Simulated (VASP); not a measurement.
# BeTe (Fm-3m) in VASP: single point with PBE

Aim: the single point of BeTe with PBE.

Program: VASP 6.6.1. These are calculated values, not measurements. Logs are shortened: lines on timing, memory, paths and dates and some standing lists are left out, and cuts for length are marked.

## (1) The cell of the first run

It takes space group Fm-3m (No. 225, cubic). The conventional cell has a = 5.251 Å, b = 5.251 Å, c = 5.251 Å, α = 90.00°, β = 90.00°, γ = 90.00°. Be (site symmetry m-3m) has 6 Te at 2.63 Å within 3.5 Å. Te (site symmetry m-3m) has 6 Be at 2.63 Å within 3.5 Å.

## (2) Single point, PBE

The input, INCAR:

```
PREC = Accurate ; ENCUT = 600
EDIFF = 1E-6 ; ISMEAR = -1
SIGMA = 0.05 ; LREAL = False
LASPH = True ; NELM = 120
ALGO = Normal ; ISIF = 2
LWAVE = False ; LCHARG = False
GGA = PE ; NBANDS = 11
GGA_COMPAT = False
```

The input, KPOINTS:

```
regular mesh
0
Gamma
  9 9 9
```

The input, POSCAR:

```
BeTe
1.0
    0.0000000000      2.6255944431      2.6255944431
    2.6255944431      0.0000000000      2.6255944431
    2.6255944431      2.6255944431      0.0000000000
Be Te
1 1
Direct
    0.5000000000      0.5000000000      0.5000000000
    0.0000000000      0.0000000000      0.0000000000
```

Potentials or basis: VASP PAW PBE potentials, release 64 (Be, Te).

The run is started by

```sh
> cat potpaw_PBE.64/Be/POTCAR potpaw_PBE.64/Te/POTCAR > POTCAR
> mpirun -np 1 vasp_std > vasp.out
```

OUTCAR:

```text
PREC = Accurate
   ENCUT = 600
   EDIFF = 1E-6
   ISMEAR = -1
   LREAL = False
   LASPH = True
   NELM = 120
   ISIF = 2
   GGA = PE

 ion  position               nearest neighbor table
   1  0.500  0.500  0.500-   2 2.63   2 2.63   2 2.63   2 2.63   2 2.63   2 2.63
   2  0.000  0.000  0.000-   1 2.63   1 2.63   1 2.63   1 2.63   1 2.63   1 2.63

  LATTYP: Found a face centered cubic cell.
 ALAT       =     5.2511888862

  Lattice vectors:

 A1 = (   0.0000000000,   2.6255944431,   2.6255944431)
 A2 = (   2.6255944431,   0.0000000000,   2.6255944431)
 A3 = (   2.6255944431,   2.6255944431,   0.0000000000)

Analysis of symmetry for initial positions (statically):
=====================================================================
 Subroutine PRICEL returns:
 Original cell was already a primitive cell.

 Routine SETGRP: Setting up the symmetry group for a
 face centered cubic supercell.

 Subroutine GETGRP returns: Found 48 space group operations
 (whereof 48 operations were pure point group operations)
 out of a pool of 48 trial point group operations.

The static configuration has the point symmetry O_h .

Analysis of symmetry for dynamics (positions and initial velocities):
=====================================================================
 Subroutine PRICEL returns:
 Original cell was already a primitive cell.

 Routine SETGRP: Setting up the symmetry group for a
 face centered cubic supercell.

 Subroutine GETGRP returns: Found 48 space group operations
 (whereof 48 operations were pure point group operations)
 out of a pool of 48 trial point group operations.

The dynamic configuration has the point symmetry O_h .

 Subroutine INISYM returns: Found 48 space group operations
 (whereof 48 operations are pure point group operations),
 and found     1 'primitive' translations

----------------------------------------------------------------------------------------

                                     Primitive cell

  volume of cell :      36.2004

  direct lattice vectors                    reciprocal lattice vectors
     0.000000000  2.625594443  2.625594443    -0.190433066  0.190433066  0.190433066
     2.625594443  0.000000000  2.625594443     0.190433066 -0.190433066  0.190433066
     2.625594443  2.625594443  0.000000000     0.190433066  0.190433066 -0.190433066

  length of vectors
     3.713151271  3.713151271  3.713151271     0.329839746  0.329839746  0.329839746

  position of ions in fractional coordinates (direct lattice)
     0.500000000  0.500000000  0.500000000
     0.000000000  0.000000000  0.000000000

  ion indices of the primitive-cell ions
   primitive index   ion index
                 1           1
                 2           2

----------------------------------------------------------------------------------------

 KPOINTS: regular mesh

Automatic generation of k-mesh.
 Grid dimensions read from file:
 generate k-points for:    9    9    9

 Generating k-lattice:

  Cartesian coordinates                     Fractional coordinates (reciprocal lattice)
    -0.021159230  0.021159230  0.021159230     0.111111111  0.000000000  0.000000000
     0.021159230 -0.021159230  0.021159230     0.000000000  0.111111111  0.000000000
     0.021159230  0.021159230 -0.021159230     0.000000000  0.000000000  0.111111111

  Length of vectors
     0.036648861  0.036648861  0.036648861

  Shift w.r.t. Gamma in fractional coordinates (k-lattice)
     0.000000000  0.000000000  0.000000000

 Subroutine IBZKPT returns following result:
 ===========================================

 Found     35 irreducible k-points:

 Following reciprocal coordinates:
            Coordinates               Weight
  0.000000  0.000000  0.000000      1.000000
  0.111111  0.000000  0.000000      8.000000
  0.222222  0.000000  0.000000      8.000000
  0.333333  0.000000  0.000000      8.000000
  0.444444  0.000000  0.000000      8.000000
  0.111111  0.111111  0.000000      6.000000
[... 16 lines left out ...]
 -0.333333  0.333333  0.000000     12.000000
  0.444444  0.444444  0.000000      6.000000
 [... further k-points ...]
   k-points           NKPTS =     35   k-points in BZ     NKDIM =     35   number of bands    NBANDS=     11
   number of dos      NEDOS =    301   number of ions     NIONS =      2
   total plane-waves  NPLWV =  27000
   dimension x,y,z NGX =    30 NGY =   30 NGZ =   30
   dimension x,y,z NGXF=    60 NGYF=   60 NGZF=   60
   ions per type =               1   1
   NGX,Y,Z   is equivalent  to a cutoff of  13.43, 13.43, 13.43 a.u.
   NGXF,Y,Z  is equivalent  to a cutoff of  26.86, 26.86, 26.86 a.u.
 SYSTEM =  unknown system
   PREC   = accura    normal or accurate (medium, high low for compatibility)
   ISTART =      0    job   : 0-new  1-cont  2-samecut
   ICHARG =      2    charge: 1-file 2-atom 10-const
   ISPIN  =      1    spin polarized calculation?
   LNONCOLLINEAR =      F non collinear calculations
   LSORBIT =      F    spin-orbit coupling
   LASPH  =      T    aspherical Exc in radial PAW
   ENCUT  =  600.0 eV  44.10 Ry    6.64 a.u.   7.42  7.42  7.42*2*pi/ulx,y,z
   NELM   =    120;   NELMIN=  2; NELMDL= -5     # of ELM steps
   EDIFF  = 0.1E-05   stopping-criterion for ELM
   LREAL  =      F    real-space projection
   EDIFFG = 0.1E-04   stopping-criterion for IOM
   NSW    =      0    number of steps for IOM
   IBRION =     -1    ionic relax: 0-MD 1-quasi-New 2-CG
   NFREE  =      0    steps in history (QN), initial steepest desc. (CG)
   ISIF   =      2    stress and relaxation
   ISYM   =      2    0-nonsym 1-usesym 2-fastsym
   POTIM  = 0.5000    time-step for ionic-motion
   TEBEG  =    0.0;   TEEND  =   0.0 temperature during run
   PSTRESS=    0.0 pullay stress
   NELECT =       8.0000    total number of electrons
   NUPDOWN=      -1.0000    fix difference up-down
   EMIN   =  10.00;   EMAX   =-10.00  energy-range for DOS
   EFERMI =   0.00;   METHOD = LEGACY
   ISMEAR =    -1;   SIGMA  =   0.05  broadening in eV -4-tet -1-fermi 0-gaus
   EFERMI_NEDOS =   21; number of points for ismear=-14 and -15
   IALGO  =     38    algorithm
   IMIX   =      4    mixing-type and parameters
     AMIX     =   0.40;   BMIX     =  1.00
     AMIX_MAG =   1.60;   BMIX_MAG =  1.00
  volume/ion in A,a.u.               =      18.10       122.15
  Fermi-wavevector in a.u.,A,eV,Ry     =   0.989769  1.870392 13.328848  0.979643
  Thomas-Fermi vector in A             =   2.121391
   LORBIT       =      0    0 simple, 1 ext, 2 COOP (PROOUT), +10 PAW based schemes
   GGA     = PE    functional components
   LHFCALC =     F    Hartree Fock is set to
   AEXX    =    0.0000 exact exchange contribution
   IVDW    =     0    specifies the selected vdW correction
   LEPSILON=     F    determine dielectric tensor
   LRPA    =     F    only Hartree local field effects (RPA)
 non-spin polarized calculation
  energy-cutoff  :      600.00
  volume of cell :       36.20
 maximum number of plane-waves:      1243
 NGX is ok and might be reduce to    30

 number of electron       8.0000000 magnetization

 Free energy of the ion-electron system (eV)
  ---------------------------------------------------
  ext. energy  EPLUGINS =         0.00000000
  ---------------------------------------------------
  free energy    TOTEN  =        -6.57800876 eV

  energy without entropy =       -6.57350788  energy(sigma->0) =       -6.57575832

 E-fermi :   8.0057     XC(G=0): -10.2135

 val. band max:        7.9683224157   @ k =   0.4444   0.3333   0.0000
 cond. band min:       8.1841595783   @ k =  -0.1111   0.1111   0.0000
 fundamental gap:      0.2158371626
 Fermi energy:         8.0057224804

 k-point     1 :       0.0000    0.0000    0.0000
  band No.  band energies     occupation
      1      -5.7984      2.00000
      2       7.7736      1.98092
      3       7.7736      1.98092
      4       7.7736      1.98092
      5      11.7174      0.00000
      6      14.5207      0.00000
      7      14.5207      0.00000
      8      14.5207      0.00000
      9      14.8781      0.00000
     10      14.8781      0.00000
     11      14.8781      0.00000

 k-point     2 :       0.1111    0.0000    0.0000
  band No.  band energies     occupation
      1      -5.6333      2.00000
      2       6.5501      2.00000
      3       7.7386      1.99049
      4       7.7386      1.99049
      5      12.1599      0.00000
      6      13.6310      0.00000
      7      13.6310      0.00000
      8      14.4664      0.00000
      9      14.7513      0.00000
     10      15.2690      0.00000
     11      15.2690      0.00000

 k-point     3 :       0.2222    0.0000    0.0000
  band No.  band energies     occupation
      1      -5.1557      2.00000
      2       4.3979      2.00000
      3       7.6869      1.99660
      4       7.6869      1.99660
      5      11.9302      0.00000
      6      12.2155      0.00000
      7      12.2155      0.00000
      8      14.2313      0.00000
      9      15.9311      0.00000
     10      16.3690      0.00000
     11      16.3690      0.00000

 k-point     4 :       0.3333    0.0000    0.0000
  band No.  band energies     occupation
      1      -4.4456      2.00000
      2       2.3876      2.00000
      3       7.7010      1.99550
      4       7.7010      1.99550
      5      11.0434      0.00000
      6      11.0434      0.00000
      7      11.4517      0.00000
      8      13.9662      0.00000
      9      17.7961      0.00000
     10      18.0462      0.00000
     11      18.0462      0.00000

 k-point     5 :       0.4444    0.0000    0.0000
  band No.  band energies     occupation
      1      -3.7800      2.00000
      2       1.0372      2.00000
      3       7.7694      1.98242
      4       7.7694      1.98242
      5      10.3572      0.00000
      6      10.3572      0.00000
      7      11.1763      0.00000
      8      13.8117      0.00000
      9      19.7607      0.00000
     10      20.1748      0.00000
     11      20.1748      0.00000
[... 211 lines left out ...]
 k-point    21 :       0.4444    0.3333    0.0000
  band No.  band energies     occupation
      1      -3.3355      2.00000
      2       2.4880      2.00000
      3       4.4752      2.00000
      4       5.1739      2.00000
      5       7.9683      1.35749
      6      11.7655      0.00000
      7      15.9247      0.00000
      8      16.4945      0.00000
      9      18.4964      0.00000
     10      21.6596      0.00000
     11      21.8189      0.00000

 k-point    22 :      -0.4444    0.3333    0.0000
  band No.  band energies     occupation
      1      -2.8836      2.00000
      2       2.0062      2.00000
      3       3.2743      2.00000
      4       5.4048      2.00000
      5       8.4869      0.00013
      6      13.3171      0.00000
      7      14.7298      0.00000
      8      16.2828      0.00000
      9      18.6571      0.00000
     10      19.9892      0.00000
     11      20.8079      0.00000

 k-point    23 :      -0.3333    0.3333    0.0000
  band No.  band energies     occupation
      1      -2.9807      2.00000
      2       2.3000      2.00000
      3       2.6525      2.00000
      4       6.0142      2.00000
      5       9.0834      0.00000
      6      13.3197      0.00000
      7      15.6386      0.00000
      8      15.8671      0.00000
      9      17.9914      0.00000
     10      18.2290      0.00000
     11      19.0502      0.00000

 k-point    24 :       0.4444    0.4444    0.0000
  band No.  band energies     occupation
      1      -2.9199      2.00000
      2       1.8291      2.00000
      3       4.8564      2.00000
      4       4.8564      2.00000
      5       7.2084      2.00000
      6      10.9629      0.00000
      7      17.1983      0.00000
      8      17.1983      0.00000
      9      19.6385      0.00000
     10      21.2695      0.00000
     11      23.0596      0.00000

 [... further k-points ...]
[... 5 lines left out ...]
  --------------------------------------------------------------------------------------
  -------------------------------------------------------------------------------------
  Total        1.0602153      1.0602153      1.0602153     -0.0000000     -0.0000000      0.0000000
  in kB       46.9236428     46.9236428     46.9236428     -0.0000000     -0.0000000      0.0000000
  external PRESSURE =      46.9236428 kB  Pullay stress =       0.0000000 kB

 VOLUME and BASIS-vectors are now :
 -----------------------------------------------------------------------------
  energy-cutoff  :      600.00
  volume of cell :       36.20
      direct lattice vectors                 reciprocal lattice vectors
     0.000000000  2.625594443  2.625594443    -0.190433066  0.190433066  0.190433066
     2.625594443  0.000000000  2.625594443     0.190433066 -0.190433066  0.190433066
     2.625594443  2.625594443  0.000000000     0.190433066  0.190433066 -0.190433066

 POSITION                                       TOTAL-FORCE (eV/Angst)
 -----------------------------------------------------------------------------------
      2.62559      2.62559      2.62559        -0.000000     -0.000000     -0.000000
      0.00000      0.00000      0.00000         0.000000      0.000000      0.000000
 -----------------------------------------------------------------------------------
    total drift:                               -0.000000      0.000000      0.000000

  FREE ENERGIE OF THE ION-ELECTRON SYSTEM (eV)
  ---------------------------------------------------
  free  energy   TOTEN  =        -6.5780087580 eV

  energy  without entropy=       -6.5735078751  energy(sigma->0) =       -6.57575832
```

Wall time 11 s (1 thread of AMD EPYC 7R13 (Zen 3), shared host); peak memory 0.15 GiB.

What came out:

- Free energy: -6.5780 eV
- Pressure: 4.7 GPa
- Band gap on the k mesh: zero (bands 4 and 5 overlap by 1.10 eV)

Levels at points of the mesh, in eV from the Fermi level:
```csv
k point,band 2,band 3,band 4,band 5,band 6,band 7
"(0.00, 0.00, 0.00)",-0.23,-0.23,-0.23,3.71,6.51,6.51
```

Caveat: the cell stands under pressure; spin-orbit coupling is left out, which moves the levels of the heavy elements.

The gap in the log of VASP goes by the Fermi energy; the results here count the filled bands.